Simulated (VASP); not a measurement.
ZnClF, 3 atoms in the cell. The cell holds a slab with vacuum, 3 atoms: a = 2.799 Å, b = 2.799 Å, c = 18.000 Å, α = 90.00°, β = 90.00°, γ = 120.00°. 

* Program: VASP 6.6.1
* Task: relaxation of cell and atoms
* Functional: PBE
* Potentials or basis: VASP PAW PBE potentials, release 64 (Zn, F, Cl)
* Cutoff: 700 eV
* k mesh: 12 × 12 × 1
* Occupations: fermi-dirac, width 0.02 eV
* Spin: no spin polarisation
* Dipole correction: yes
* Further INCAR settings: ALGO = Normal; EDIFF = 1e-07; NELMDL = -8; IBRION = 2; EDIFFG = -0.005; NSW = 80; ISIF = 3

Potentials or basis: VASP PAW PBE potentials, release 64 (Zn, F, Cl).

Launch:

```sh
$ cat potpaw_PBE.64/Zn/POTCAR potpaw_PBE.64/F/POTCAR potpaw_PBE.64/Cl/POTCAR > POTCAR
$ mpirun -np 1 vasp_std > vasp.out
```

Hardware: 1 thread of Intel(R) Xeon(R) 6975P-C (Granite Rapids), with other jobs on the host.

Task: Estimate the wall time of this run.

Result: Run time: 5.7 min on 1 thread of Intel(R) Xeon(R) 6975P-C (Granite Rapids) (shared host), peak memory 0.34 GiB. Counts: scf iterations 170, k points 19, ion steps 10.
